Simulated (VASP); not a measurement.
# C (Im-3m) in VASP: a series of runs, part 2 of 2

VASP 6.6.1. Earlier steps stand in the parts before.

**4. Single point, revPBE**

This run uses another cell than the first one, of 6.74 Å³/atom.

File INCAR:

```
ALGO     = Normal         # electronic algorithm
EDIFF    = 1E-6           # SCF threshold, eV
ENCUT    = 600            # plane-wave cutoff, eV
GGA      = RE             # functional
GGA_COMPAT= False        
ISIF     = 2              # what is computed and relaxed
ISMEAR   = -1             # smearing method
LASPH    = True           # aspherical terms in the spheres
LCHARG   = False          # write CHGCAR
LREAL    = False          # projectors in reciprocal space
LWAVE    = False          # write WAVECAR
NBANDS   = 8              # bands
NELM     = 120            # most SCF steps
PREC     = Accurate       # precision mode
SIGMA    = 0.03           # smearing width, eV
```

File KPOINTS:

```
k-points
0
Gamma
  16 16 16
```

File POSCAR:

```
C
1.0
   -1.1901645182      1.1901645182      1.1901645182
    1.1901645182     -1.1901645182      1.1901645182
    1.1901645182      1.1901645182     -1.1901645182
C
1
Direct
    0.0000000000      0.0000000000      0.0000000000
```

Potentials or basis: VASP PAW PBE potentials, release 64 (C).

On the command line:

```
> cat potpaw_PBE.64/C/POTCAR > POTCAR
> mpirun -np 1 vasp_std > vasp.out
```

OUTCAR:

```text
EDIFF = 1E-6
   ENCUT = 600
   GGA = RE
   ISIF = 2
   ISMEAR = -1
   LASPH = True
   LREAL = False
   NELM = 120
   PREC = Accurate

 ion  position               nearest neighbor table
   1  0.000  0.000  0.000-

  LATTYP: Found a body centered cubic cell.
 ALAT       =     2.3803290364

  Lattice vectors:

 A1 = (  -1.1901645182,   1.1901645182,   1.1901645182)
 A2 = (   1.1901645182,  -1.1901645182,   1.1901645182)
 A3 = (   1.1901645182,   1.1901645182,  -1.1901645182)

Analysis of symmetry for initial positions (statically):
=====================================================================
 Subroutine PRICEL returns:
 Original cell was already a primitive cell.

 Routine SETGRP: Setting up the symmetry group for a
 body centered cubic supercell.

 Subroutine GETGRP returns: Found 48 space group operations
 (whereof 48 operations were pure point group operations)
 out of a pool of 48 trial point group operations.

The static configuration has the point symmetry O_h .

Analysis of symmetry for dynamics (positions and initial velocities):
=====================================================================
 Subroutine PRICEL returns:
 Original cell was already a primitive cell.

 Routine SETGRP: Setting up the symmetry group for a
 body centered cubic supercell.

 Subroutine GETGRP returns: Found 48 space group operations
 (whereof 48 operations were pure point group operations)
 out of a pool of 48 trial point group operations.

The dynamic configuration has the point symmetry O_h .

 Subroutine INISYM returns: Found 48 space group operations
 (whereof 48 operations are pure point group operations),
 and found     1 'primitive' translations

----------------------------------------------------------------------------------------
[... 108 lines left out ...]
   IALGO  =     38    algorithm
   IMIX   =      4    mixing-type and parameters
     AMIX     =   0.40;   BMIX     =  1.00
     AMIX_MAG =   1.60;   BMIX_MAG =  1.00
  volume/ion in A,a.u.               =       6.74        45.51
  Fermi-wavevector in a.u.,A,eV,Ry     =   1.375523  2.599361 25.743084  1.892063
  Thomas-Fermi vector in A             =   2.500851
   LORBIT       =      0    0 simple, 1 ext, 2 COOP (PROOUT), +10 PAW based schemes
   GGA     = RE    functional components
   LHFCALC =     F    Hartree Fock is set to
   AEXX    =    0.0000 exact exchange contribution
   IVDW    =     0    specifies the selected vdW correction
   LEPSILON=     F    determine dielectric tensor
   LRPA    =     F    only Hartree local field effects (RPA)
 non-spin polarized calculation
  energy-cutoff  :      600.00
  volume of cell :        6.74
 maximum number of plane-waves:       236
   NGX =  9   NGY =  9   NGZ =  9

 number of electron       4.0000000 magnetization

 Free energy of the ion-electron system (eV)
  ---------------------------------------------------
  ext. energy  EPLUGINS =         0.00000000
  ---------------------------------------------------
  free energy    TOTEN  =        -4.51477763 eV

  energy without entropy =       -4.51300034  energy(sigma->0) =       -4.51388899

 E-fermi :   8.4556     XC(G=0): -13.0655

 val. band max:        8.4357084028   @ k =  -0.3125   0.3125   0.0625
 cond. band min:       8.4592794234   @ k =  -0.4375   0.4375   0.3125
 fundamental gap:      0.0235710206
 Fermi energy:         8.4556165457

 k-point     1 :       0.0000    0.0000    0.0000
  band No.  band energies     occupation
      1     -11.0959      2.00000
      2      17.5013      0.00000
      3      17.5013      0.00000
      4      17.5013      0.00000
      5      41.4646      0.00000
      6      41.4646      0.00000
      7      41.4646      0.00000
      8      43.5260      0.00000
[... 243 lines left out ...]
 k-point    24 :       0.2500    0.1875    0.0000
  band No.  band energies     occupation
      1      -4.7346      2.00000
      2       7.5457      2.00000
      3      10.1737      0.00000
      4      15.1437      0.00000
      5      32.5445      0.00000
      6      33.2927      0.00000
      7      41.5648      0.00000
      8      44.6674      0.00000

 [... further k-points ...]

------------------------ aborting loop because EDIFF is reached ----------------------------------------

  FORCE on cell =-STRESS in cart. coord.  units (eV):
  Direction    XX          YY          ZZ          XY          YZ          ZX
  --------------------------------------------------------------------------------------
  -------------------------------------------------------------------------------------
  Total       -0.0084874     -0.0084874     -0.0084874     -0.0000000      0.0000000      0.0000000
  in kB       -2.0165289     -2.0165289     -2.0165289     -0.0000000      0.0000000      0.0000000
  external PRESSURE =      -2.0165289 kB  Pullay stress =       0.0000000 kB

 VOLUME and BASIS-vectors are now :
 -----------------------------------------------------------------------------
  energy-cutoff  :      600.00
  volume of cell :        6.74
      direct lattice vectors                 reciprocal lattice vectors
    -1.190164518  1.190164518  1.190164518     0.000000000  0.420109987  0.420109987
     1.190164518 -1.190164518  1.190164518     0.420109987  0.000000000  0.420109987
     1.190164518  1.190164518 -1.190164518     0.420109987  0.420109987  0.000000000

 POSITION                                       TOTAL-FORCE (eV/Angst)
 -----------------------------------------------------------------------------------
      0.00000      0.00000      0.00000        -0.000000     -0.000000      0.000000
 -----------------------------------------------------------------------------------
    total drift:                               -0.000000      0.000000      0.000000

  FREE ENERGIE OF THE ION-ELECTRON SYSTEM (eV)
  ---------------------------------------------------
  free  energy   TOTEN  =        -4.5147776334 eV

  energy  without entropy=       -4.5130003391  energy(sigma->0) =       -4.51388899
```

Run time: 2.4 s. Hardware: 1 thread of Intel Xeon 8481C, shared host; peak memory 0.11 GiB.

What came out:

* Free energy: -4.5148 eV
* Pressure: -0.2 GPa
* Band gap on the k mesh: zero (bands 2 and 3 overlap by 13.88 eV)

Levels at points of the mesh, in eV from the Fermi level:
| k point | band 1 | band 2 | band 3 | band 4 | band 5 | band 6 |
| --- | --- | --- | --- | --- | --- | --- |
| (0.00, 0.00, 0.00) | -19.55 | 9.05 | 9.05 | 9.05 | 33.01 | 33.01 |
| (0.50, 0.00, 0.00) | -8.77 | -8.65 | 4.42 | 7.66 | 21.50 | 22.68 |
| (0.50, 0.50, 0.50) | -1.53 | -1.53 | -1.53 | 0.40 | 11.93 | 11.93 |

Caveat: the PAW data sets were made with another functional, which shifts forces and pressure a little.

**5. Single point, r2SCAN**

File POSCAR:

```
C
1.0
   -1.1840853012      1.1840853012      1.1840853012
    1.1840853012     -1.1840853012      1.1840853012
    1.1840853012      1.1840853012     -1.1840853012
C
1
Direct
    0.0000000000      0.0000000000      0.0000000000
```

File INCAR.step1:

```
PREC = Accurate
ENCUT = 660
ISMEAR = -1
SIGMA = 0.03
LREAL = F
LASPH = T
NELM = 120
NBANDS = 8
GGA = PE
ALGO = Normal
EDIFF = 1E-5
LWAVE = T
LCHARG = F
GGA_COMPAT = F
```

File INCAR.step2:

```
PREC = Accurate
ENCUT = 660
EDIFF = 1E-6
ISMEAR = -1
SIGMA = 0.03
LREAL = F
LASPH = T
NELM = 120
ALGO = Normal
ISIF = 2
LWAVE = F
LCHARG = T
METAGGA = R2SCAN
LMIXTAU = T
LELF = T
LVHAR = T
NBANDS = 8
ISTART = 1
GGA_COMPAT = F
```

File KPOINTS:

```
regular mesh
0
Gamma
  16 16 16
```

On the command line:

```
> cat potpaw_PBE.64/C/POTCAR > POTCAR
> cp INCAR.step1 INCAR
> mpirun -np 1 vasp_std > vasp.out
> cp INCAR.step2 INCAR
> mpirun -np 1 vasp_std > vasp.out
```

It took 26 s on 1 thread of Intel Xeon 8481C, shared host; peak memory 0.12 GiB.

Results (log left out):

- Free energy: -5.3297 eV
- Pressure: 3.1 GPa
- Band gap on the k mesh: zero (bands 2 and 3 overlap by 14.97 eV)

Levels at points of the mesh, in eV from the Fermi level:
```
           k point  band 1  band 2  band 3  band 4  band 5  band 6
(0.00, 0.00, 0.00)  -20.87    9.85    9.85    9.85   34.65   34.65
(0.50, 0.00, 0.00)   -9.32   -9.31    4.77    8.38   22.97   23.84
(0.50, 0.50, 0.50)   -1.68   -1.68   -1.68    0.47   12.83   12.83
```

Caveat: the cell stands under pressure; the PAW data sets were made with another functional, which shifts forces and pressure a little.

**6. Relaxation of cell and atoms, revPBE**

This run uses another cell than the first one, of 11.12 Å³/atom.

File INCAR:

```
SYSTEM = C
PREC = Accurate ; ENCUT = 600
EDIFF = 1E-7 ; ISMEAR = -1
SIGMA = 0.03 ; LREAL = .FALSE.
LASPH = .TRUE. ; NELM = 120
ALGO = Normal ; ISIF = 3
LWAVE = .FALSE. ; LCHARG = .FALSE.
GGA = RE ; IBRION = 2
NSW = 100 ; EDIFFG = -0.005
GGA_COMPAT = .FALSE. ; NELMIN = 4
```

File KPOINTS:

```
Automatic mesh
0
G
  16 16 16
  0 0 0
```

File POSCAR:

```
C
1.0
   -1.4062500000      1.4062500000      1.4062500000
    1.4062500000     -1.4062500000      1.4062500000
    1.4062500000      1.4062500000     -1.4062500000
C
1
Direct
    0.0000000000      0.0000000000      0.0000000000
```

Potentials or basis: VASP PAW PBE potentials, release 64 (C).

On the command line:

```
> cat potpaw_PBE.64/C/POTCAR > POTCAR
> mpirun -np 1 vasp_std > vasp.out
```

It took 51 s on 1 thread of Intel Xeon 8481C, shared host; peak memory 0.12 GiB.

It converged, with:

| Item | Value |
| --- | --- |
| Free energy | -4.5208 eV |
| Relaxed volume | 6.74 Å³/atom |
| Relaxed cell | a = 2.061 Å, b = 2.061 Å, c = 2.061 Å, α = 109.47°, β = 109.47°, γ = 109.47° |
| Space group after relaxing (to 0.1 Å) | Im-3m (No. 229) |
| Energy gained by relaxing | 602.9 meV/atom |
| Ionic steps | 19 |
| Pressure after relaxing | 0.0 GPa |
| Band gap on the k mesh | zero (bands 2 and 3 overlap by 13.89 eV) |

The path:
```csv
step,energy change (eV),largest force (eV/Å),pressure (GPa),volume (Å³)
1,0.0000,0.0000,-29.75,11.12
2,-0.5008,0.0000,-20.34,8.12
3,-0.6010,0.0000,-3.66,6.90
4,-0.6028,0.0000,1.21,6.69
5,-0.6029,0.0000,-0.72,6.77
6,-0.6029,0.0000,-0.70,6.77
7,-0.6029,0.0000,-0.66,6.77
8,-0.6029,0.0000,-0.66,6.77
9,-0.6029,0.0000,-0.66,6.77
10,-0.6029,0.0000,-0.66,6.77
11,-0.6029,0.0000,-0.66,6.77
12,-0.6029,0.0000,-0.65,6.77
13,-0.6029,0.0000,-0.63,6.77
14,-0.6029,0.0000,-0.60,6.76
15,-0.6029,0.0000,-0.54,6.76
16,-0.6029,0.0000,-0.42,6.76
17,-0.6029,0.0000,-0.17,6.75
18,-0.6029,0.0000,0.34,6.73
19,-0.6029,0.0000,-0.01,6.74
```

Final structure:
```
C
1.0
    -1.19000    1.19000    1.19000
     1.19000   -1.19000    1.19000
     1.19000    1.19000   -1.19000
C
1
Cartesian
  0.0000 0.0000 0.0000
```

Levels at points of the mesh, in eV from the Fermi level:
```
           k point  band 1  band 2  band 3  band 4  band 5  band 6
(0.00, 0.00, 0.00)  -19.56    9.05    9.05    9.05   33.01   33.01
(0.50, 0.00, 0.00)   -8.78   -8.65    4.42    7.66   21.50   22.68
(0.50, 0.50, 0.50)   -1.53   -1.53   -1.53    0.41   11.93   11.93
```

Caveat: the volume moved by over 15 % at a fixed basis, so the end points are rough; the PAW data sets were made with another functional, which shifts forces and pressure a little.

**7. Overview**

```csv
task,level,potentials or basis,cell,cutoff (eV),gap on the mesh (eV),pressure (GPa)
single point,LDA,"VASP PAW LDA potentials, release 64 (C)","a = 2.051 Å, angles 109.5°, 1 atom",600,none,-11.2
single point,PBEsol,"VASP PAW PBE potentials, release 64 (C)","a = 2.051 Å, angles 109.5°, 1 atom",600,none,-7.5
single point,revPBE,"VASP PAW PBE potentials, release 64 (C)","a = 2.061 Å, angles 109.5°, 1 atom",600,none,-0.2
single point,r2SCAN,"VASP PAW PBE potentials, release 64 (C)","a = 2.051 Å, angles 109.5°, 1 atom",660,none,3.1
relaxation of cell and atoms,revPBE,"VASP PAW PBE potentials, release 64 (C)","relaxed from a = 2.436 Å, angles 109.5°, 1 atom",600,none,0.0
```

Alike in all rows: no spin polarisation; k mesh 16 × 16 × 16; smearing fermi-dirac 0.03 eV.

Caveats: the PAW data sets were made with another functional, which shifts forces and pressure a little (at least some runs); the cell stands under tension (at least some runs); the cell stands under pressure (at least some runs); the volume moved by over 15 % at a fixed basis, so the end points are rough (at least some runs).

Absolute energies hang on the potentials; compare differences alone.

The gap in the log of VASP goes by the Fermi energy; the results here count the filled bands.